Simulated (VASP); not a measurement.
B3P:

```
CELL_PARAMETERS angstrom
-2.77682 2.81877 0.02550
2.74310 2.78506 0.04807
1.36972 -1.47033 -4.73579
ATOMIC_POSITIONS crystal
B 0.97944 0.49916 0.97755
B 0.48819 0.99684 0.00677
B 0.51173 0.26983 0.50948
B 0.97203 0.73936 0.49026
B 0.00067 0.24647 0.50484
B 0.50310 0.75380 0.49746
P 0.03981 0.99314 0.01444
P 0.50503 0.50140 0.99920
```

```yaml
Program: VASP 6.6.1
Task: relaxation of cell and atoms
Functional: PBE
Potentials_or_basis: VASP PAW PBE potentials, release 64 (B, P)
Cutoff: 600 eV
k_mesh: 6 × 6 × 6
Occupations: gaussian, width 0.1 eV
Spin: no spin polarisation
```

At the start: pressure 6.0 GPa; volume 9.13 Å³/atom.

Where does the relaxation end?

Over 78 steps the energy falls by 1251.4 meV/atom and the volume is 9.05 Å³/atom (-0.8 %); space group P1 (No. 1, to 0.1 Å) before, P2_1 (No. 4, to 0.1 Å).

Step by step:
| step | energy change (eV) | largest force (eV/Å) | pressure (GPa) | volume (Å³) |
| --- | --- | --- | --- | --- |
| 1 | 0.0000 | 2.5474 | 5.99 | 73.03 |
| 3 | -0.2701 | 0.6435 | -3.36 | 75.37 |
| 5 | -0.4089 | 3.0875 | 8.97 | 69.37 |
| 7 | -0.5413 | 1.2842 | 2.89 | 71.53 |
| 9 | -1.1953 | 2.1949 | 2.94 | 68.96 |
| 11 | -1.4654 | 2.7596 | 5.32 | 67.34 |
| 13 | -1.5135 | 3.0224 | 7.47 | 66.50 |
| 15 | -1.6652 | 2.7088 | 8.25 | 66.20 |
| 17 | -2.0425 | 1.9043 | 3.38 | 67.31 |
| 19 | -2.7482 | 1.5946 | -8.99 | 72.24 |
| 21 | -3.2379 | 1.7660 | 0.10 | 68.99 |
| 23 | -3.2750 | 1.8909 | 4.31 | 67.80 |
| 25 | -3.7756 | 1.0327 | 5.38 | 66.86 |
| 27 | -3.9859 | 0.8364 | 0.12 | 68.35 |
| 29 | -4.2610 | 0.9829 | -4.19 | 69.98 |
| 31 | -4.9894 | 1.2221 | 1.56 | 69.17 |
| 33 | -5.4603 | 2.5602 | 10.62 | 67.82 |
| 35 | -6.0273 | 1.8393 | 6.82 | 69.64 |
| 37 | -6.2341 | 1.4982 | 2.65 | 70.96 |
| 39 | -6.5704 | 1.4760 | -3.74 | 72.97 |
| 41 | -6.7949 | 5.6479 | 8.31 | 70.94 |
| 43 | -7.2610 | 1.6944 | 1.86 | 71.65 |
| 45 | -7.4826 | 3.1641 | 2.81 | 71.68 |
| 47 | -7.9843 | 1.7373 | -2.04 | 72.90 |
| 49 | -8.4609 | 1.8994 | 1.10 | 71.86 |
| 51 | -8.5664 | 2.2002 | 3.52 | 71.30 |
| 53 | -8.8953 | 1.3604 | 2.25 | 72.01 |
| 55 | -9.1410 | 1.0687 | -3.14 | 73.97 |
| 57 | -9.3816 | 1.2575 | 2.18 | 72.35 |
| 59 | -9.5644 | 1.2505 | 1.18 | 72.79 |
| 61 | -9.7720 | 0.9059 | -3.23 | 73.95 |
| 63 | -9.9115 | 0.5566 | 1.70 | 71.79 |
| 65 | -9.9747 | 0.3822 | 0.84 | 72.12 |
| 67 | -9.9940 | 0.2097 | -1.01 | 72.76 |
| 69 | -10.0042 | 0.1645 | 0.56 | 72.19 |
| 71 | -10.0089 | 0.1099 | 0.09 | 72.35 |
| 73 | -10.0103 | 0.0632 | -0.14 | 72.46 |
| 75 | -10.0108 | 0.0373 | 0.03 | 72.40 |
| 77 | -10.0110 | 0.0214 | 0.02 | 72.40 |
| 78 | -10.0110 | 0.0094 | -0.02 | 72.42 |

Final structure:
```
B P
1.0
    -3.78759    3.40694    1.35210
     2.17520    2.09915    0.78312
     2.47728   -3.02486   -5.90486
B P
6 2
Cartesian
  -0.1954 0.7876 -3.8025
  0.2024 3.4788 0.7272
  0.4686 0.6718 -2.0530
  -0.3267 3.4727 -1.0696
  1.7953 -0.4848 -2.3394
  0.8977 2.3370 -1.6910
  1.6643 2.2364 0.3968
  1.1286 -0.4754 -4.4639
```

Caveat: a cell axis changed by over 15 % at a fixed basis, so the end point is rough.

The PBE cell relaxation behind this (8 atoms in its input) needed 68 min (wall time) on one MPI rank of Intel Xeon 6975P-C (Granite Rapids). Launch command: `mpirun -np 1 vasp_std > vasp.out`. The host was shared, so the time is rough.
